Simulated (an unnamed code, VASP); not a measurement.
# Nb2Te2S: VASP beside the unnamed code

File INCAR:

```
PREC     = Accurate       # precision mode
ENCUT    = 600            # plane-wave cutoff, eV
EDIFF    = 1E-7           # SCF threshold, eV
ISMEAR   = 0              # smearing method
SIGMA    = 0.1            # smearing width, eV
LREAL    = False          # projectors in reciprocal space
LASPH    = True           # aspherical terms in the spheres
NELM     = 100            # most SCF steps
ALGO     = Normal         # electronic algorithm
ISIF     = 3              # what is computed and relaxed
LWAVE    = False          # write WAVECAR
LCHARG   = False          # write CHGCAR
GGA      = PE             # functional
IBRION   = 2              # ionic algorithm
NSW      = 90             # ionic steps
EDIFFG   = -0.04          # ionic threshold
```

KPOINTS

```
regular mesh
0
Gamma
  4 4 4
```

POSCAR

```
Nb2Te2S
1.0
    2.7687738600     -4.1166844900      0.0000000000
    2.7687738600      4.1166844900      0.0000000000
    0.0000000000      0.0000000000      5.5944644800
Nb Te S
2 2 1
Direct
    0.7734916000      0.7734916000      0.0000000000
    0.2265084000      0.2265084000      0.0000000000
    0.0000000000      0.5000000000      0.0000000000
    0.5000000000      0.0000000000      0.0000000000
    0.0000000000      0.0000000000      0.5000000000
```

Input for the unnamed code:

```yaml
crystal:
  lattice:
    - [2.76877386, -4.11668449, 0.0]
    - [2.76877386, 4.11668449, 0.0]
    - [0.0, 0.0, 5.59446448]
  atoms:
    - { symbol: Nb, position: [0.7734916, 0.7734916, 0.0] }
    - { symbol: Nb, position: [0.2265084, 0.2265084, 0.0] }
    - { symbol: Te, position: [0.0, 0.5, 0.0] }
    - { symbol: Te, position: [0.5, 0.0, 0.0] }
    - { symbol: S, position: [0.0, 0.0, 0.5] }
basis:
  ecutwfc: 420
kpoints:
  mp_grid: { grid: [4, 4, 4] }
hamiltonian:
  xc: pbe
scf:
  occupations: { method: gaussian, width: 0.1 }
  lower_state_search: "off"
output:
  forces: true
  stress: true
  eigenvalues: true
relax:
  adjacent_minimum: "off"
  f_tol: 0.04
  max_steps: 70
  cell: { stress_tol: 0.4 }
```

Alike in both runs: task relaxation of cell and atoms; functional PBE; k mesh 4 × 4 × 4; occupations gaussian, width 0.1 eV; no spin polarisation.

|  | VASP | unnamed code |
| --- | --- | --- |
| version | VASP 6.6.1 | unnamed code |
| potentials or method | VASP PAW PBE potentials, release 64 (Nb_sv, Te, S), cutoff 600 eV | scalar-relativistic, plane waves, PAW |
| valence electrons in the cell | 44 | 64 |

VASP gave:

- gap on the k mesh at the Fermi level, each at its own relaxed structure (eV): none
- relaxed volume (Å³/atom): 30.23
- relaxed length of the cell vector where the two differ most in proportion (Å): 4.431

**Question.** Estimate the unnamed code's values.

**Answer.** gap on the k mesh at the Fermi level, each at its own relaxed structure (eV): none; relaxed volume (Å³/atom): 30.25; relaxed length of the cell vector where the two differ most in proportion (Å): 4.435.

A gap of «none» marks a metal or a gap that the smearing closes. VASP's potentials hold 44 valence electrons a cell and the unnamed code's 64, so a difference there can come from the potentials and not from the codes.

Neither program's run includes spin-orbit coupling. Noted on VASP's run: the volume moved by over 15 %.

Cost of the runs:

|  | VASP | unnamed code |
| --- | --- | --- |
| wall time | not given | 52 s |
| run on | 1 core | 1 thread |
| processor | Intel Xeon 6975P-C (Granite Rapids) | Intel Xeon 6975P-C (Granite Rapids) |
| launch command | `mpirun -np 1 vasp_std > vasp.out` | `dft run input.yaml --threads 1 --pin off --max-ram 2560MiB --backend cpu --events-out ev --progress --plain --runs-dir out` |

Each run was timed once on a shared host, so it is rough. The unnamed code's time covers its whole relaxation, of 15 steps. The unnamed code was a development build.
